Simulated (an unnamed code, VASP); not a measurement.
# One calculation of NaTe3As, two programs

```
Na Te As
1.0
     5.56591    0.00000    0.00000
     0.00000    5.56591    0.00000
     0.00000    0.00000    5.56591
Na Te As
1 3 1
Direct
  0.00000 0.00000 0.00000
  0.00000 0.50000 0.50000
  0.50000 0.00000 0.50000
  0.50000 0.50000 0.00000
  0.50000 0.50000 0.50000
```

Alike in both runs: functional PBE; k mesh 4 × 4 × 4; occupations gaussian, width 0.1 eV; no spin polarisation.

The unnamed code relaxed the structure, and its values are those at the end. VASP's run is a single point on that final structure, the one shown.

|  | VASP | unnamed code |
| --- | --- | --- |
| version | VASP 6.6.1 | unnamed code |
| potentials or method | VASP PAW PBE potentials, release 64 (Na_pv, Te, As) | scalar-relativistic, plane waves, PAW |
| plane-wave cutoff (eV) | 520 | 420 |
| valence electrons in the cell | 30 | 72 |

```csv
,VASP,unnamed code,unnamed code less VASP
gap on the k mesh at the Fermi level (eV),none,none,-
pressure (GPa),0.3,0.3,0.00
```

A gap of «none» marks a metal or a gap that the smearing closes. VASP's potentials hold 30 valence electrons a cell and the unnamed code's 72, so a difference there can come from the potentials and not from the codes.

Spin-orbit coupling is off throughout.

Cost of the runs:

- unnamed code: 21 s of wall time on 1 thread of an Arm Neoverse V2, started by `dft run input.yaml --threads 1 --pin off --max-ram 2560MiB --backend cpu --events-out ev --progress --plain --runs-dir out`.

Each run was timed once on a host shared with other jobs, which can slow it. The unnamed code's time covers its whole relaxation, of 5 steps. The unnamed code was a development build. These times show the scale of the cost.
